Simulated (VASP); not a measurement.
# MgF2: single point with PBE

Crystal: MgF2.

```xyz
6
Lattice="4.4301 0.0000 0.0000 0.0000 4.4303 0.0000 0.0000 0.0000 3.1380" Properties=species:S:1:pos:R:3 pbc="T T T"
Mg    2.2150    2.2151    1.5690
Mg    0.0000    0.0000    0.0000
F     3.5639    0.8659    1.5690
F     0.8662    3.5644    1.5690
F     1.3489    1.3493    0.0000
F     3.0812    3.0810    0.0000
```

This cell differs from its parent crystal: epitaxial xy strain -4.2%.

- Program: VASP 6.6.1
- Task: single point
- Functional: PBE
- Potentials or basis: VASP PAW PBE potentials, release 64 (Mg_sv, F)
- Cutoff: 840 eV
- k mesh: 6 × 6 × 8
- Occupations: fermi-dirac, width 0.02 eV
- Spin: no spin polarisation

The pressure is 11.6 GPa and the band gap on the k mesh is 7.42 eV.

Stress tensor (GPa, compression positive):
```
14.36  0.00  0.00
 0.00 14.36  0.00
 0.00  0.00  5.98
```

Levels at points of the mesh, in eV from the valence-band top:
```csv
k point,band 21,band 22,band 23,band 24,band 25,band 26,band 27,band 28
"(0.00, 0.00, 0.00)",-0.77,-0.23,-0.23,0.00,7.42,12.50,12.50,13.50
"(0.50, 0.00, 0.00)",-1.07,-1.07,-0.37,-0.37,9.95,9.95,13.67,13.67
"(0.00, 0.50, 0.00)",-1.07,-1.07,-0.37,-0.37,9.95,9.95,13.67,13.67
"(0.50, 0.50, 0.00)",-0.86,-0.86,-0.71,-0.71,11.70,11.70,11.84,11.84
"(0.00, 0.00, 0.50)",-1.27,-1.27,-0.86,-0.86,12.00,12.00,15.06,15.06
"(0.50, 0.00, 0.50)",-0.68,-0.68,-0.64,-0.64,13.11,13.11,13.72,13.72
"(0.00, 0.50, 0.50)",-0.68,-0.68,-0.64,-0.64,13.11,13.11,13.71,13.71
"(0.50, 0.50, 0.50)",-0.58,-0.58,-0.42,-0.42,13.56,13.56,14.22,14.22
```

Run time: 3 min on 1 thread of Intel(R) Xeon(R) Platinum 8488C (Sapphire Rapids), on a shared host, peak memory 0.39 GiB.

Caveat: the cell differs from its parent crystal (epitaxial xy strain -4.2%); the stress differs along the axes, from 6 to 14 GPa. A k mesh can miss the band edges.
